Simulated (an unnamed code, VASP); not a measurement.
**Ge2SbO3: VASP beside the unnamed code**

Contents of INCAR:

```
SYSTEM = Ge2SbO3
PREC     = Accurate       ! precision mode
ENCUT    = 600            ! plane-wave cutoff, eV
EDIFF    = 1E-6           ! SCF threshold, eV
ISMEAR   = 0              ! smearing method
SIGMA    = 0.1            ! smearing width, eV
LREAL    = .False.        ! projectors in reciprocal space
LASPH    = .True.         ! aspherical terms in the spheres
NELM     = 60             ! most SCF steps
ALGO     = Normal         ! electronic algorithm
ISIF     = 3              ! what is computed and relaxed
LWAVE    = .False.        ! write WAVECAR
LCHARG   = .False.        ! write CHGCAR
GGA      = PE             ! functional
IBRION   = 2              ! ionic algorithm
NSW      = 90             ! ionic steps
EDIFFG   = -0.04          ! ionic threshold
```

File KPOINTS:

```
regular mesh
0
Gamma
  3 3 3
  0 0 0
```

The input POSCAR:

```
Ge2SbO3
1.0
    3.3862115400      1.9550301400      5.3763184500
   -3.3862115400      1.9550301400      5.3763184500
    0.0000000000     -3.9100602900      5.3763184500
Ge Sb O
2 1 3
Direct
    0.2585968100      0.2585968100      0.2585968100
    0.7414031900      0.7414031900      0.7414031900
    0.5000000000      0.5000000000      0.5000000000
    0.0000000000      0.0000000000      0.5000000000
    0.5000000000      0.0000000000      0.0000000000
    0.0000000000      0.5000000000      0.0000000000
```

Input for the unnamed code:

```yaml
crystal:
  lattice:
    - [3.38621154, 1.95503014, 5.37631845]
    - [-3.38621154, 1.95503014, 5.37631845]
    - [0.0, -3.91006029, 5.37631845]
  atoms:
    - { symbol: Ge, position: [0.25859681, 0.25859681, 0.25859681] }
    - { symbol: Ge, position: [0.74140319, 0.74140319, 0.74140319] }
    - { symbol: Sb, position: [0.5, 0.5, 0.5] }
    - { symbol: O, position: [0.0, 0.0, 0.5] }
    - { symbol: O, position: [0.5, 0.0, 0.0] }
    - { symbol: O, position: [0.0, 0.5, 0.0] }
basis:
  ecutwfc: 420
kpoints:
  mp_grid: { grid: [3, 3, 3] }
hamiltonian:
  xc: pbe
scf:
  occupations: { method: gaussian, width: 0.1 }
  lower_state_search: "off"
output:
  forces: true
  stress: true
  eigenvalues: true
relax:
  adjacent_minimum: "off"
  f_tol: 0.04
  max_steps: 70
  cell: { stress_tol: 0.4 }
```

Alike in both runs: task relaxation of cell and atoms; functional PBE; k mesh 3 × 3 × 3; occupations gaussian, width 0.1 eV; no spin polarisation.

|  | VASP | unnamed code |
| --- | --- | --- |
| version | VASP 6.6.1 | unnamed code |
| potentials or method | VASP PAW PBE potentials, release 64 (Ge_d, Sb, O) | scalar-relativistic, plane waves, PAW |
| plane-wave cutoff (eV) | 600 | 420 |
| valence electrons in the cell | 51 | 61 |

```csv
,VASP,unnamed code,unnamed code less VASP
"gap on the k mesh at the Fermi level, each at its own relaxed structure (eV)",none,none,-
relaxed volume (Å³/atom),18.14,18.14,0.000
relaxed length of the cell vector where the two differ most in proportion (Å),5.080,5.082,+0.0026
```

A gap of «none» marks a metal or a gap that the smearing closes. VASP's potentials hold 51 valence electrons a cell and the unnamed code's 61, so a difference there can come from the potentials and not from the codes.

The k mesh is coarse, so the values compare programs but aren't converged. Spin-orbit coupling is off throughout. Noted on VASP's run: the volume moved by over 15 %.

Time and hardware:

|  | VASP | unnamed code |
| --- | --- | --- |
| wall time | not given | 52 s |
| run on | 1 core | 1 thread |
| processor | virtual AMD Turin | Intel Xeon 6975P-C (Granite Rapids) |
| launch command | `mpirun -np 1 vasp_std > vasp.out` | `dft run input.yaml --threads 1 --pin off --max-ram 2560MiB --backend cpu --events-out ev --progress --plain --runs-dir out` |

Each run was timed once on a shared host, so it is rough. The unnamed code's time covers its whole relaxation, of 18 steps. The unnamed code was a development build.
